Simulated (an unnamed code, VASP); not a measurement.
## SiC in VASP and in the unnamed code

```
Si C
1.0
    -0.00579    2.18039    2.18618
     2.18039   -0.00579    2.18618
     2.17461    2.17461    0.00000
Si C
1 1
Direct
  0.99976 0.99976 0.00024
  0.25024 0.25024 0.24976
```

Change from the starting cell: strained cell.

Alike in both runs: functional LDA; k mesh 10 × 10 × 10; occupations gaussian, width 0.02 eV; no spin polarisation.

The unnamed code relaxed the structure, and its values are those at the end. VASP's run is a single point on that final structure, the one shown.

```csv
,VASP,unnamed code
version,VASP 6.6.1,unnamed code
potentials or method,"VASP PAW LDA potentials, release 64 (Si, C), cutoff 600 eV","scalar-relativistic, plane waves, PAW"
valence electrons in the cell,8,8
```

VASP gave:

```
gap on the k mesh at the Fermi level (eV) : 1.27
least direct gap on the mesh (eV)         : 4.44
pressure (GPa)                            : -5.1
```

**Question.** Which values does the unnamed code return?

**Answer.** gap on the k mesh at the Fermi level (eV): 1.28; least direct gap on the mesh (eV): 4.46; pressure (GPa): -5.4.

LDA's correlation is that of Perdew and Zunger in VASP and of Perdew and Wang (1992) in the unnamed code. The unnamed code's warnings: stress scf threshold loose.

Cost of the runs:

- unnamed code: 3.3 s of wall time on 4 threads of an Arm Neoverse V2, started by `dft run input.yaml --threads 4 --pin off --max-ram 10240MiB --backend cpu --events-out ev --progress --plain --runs-dir out`.

Each run was timed once on a shared host, so it is rough. The unnamed code's time covers its whole relaxation, of 4 steps. The unnamed code was a development build.
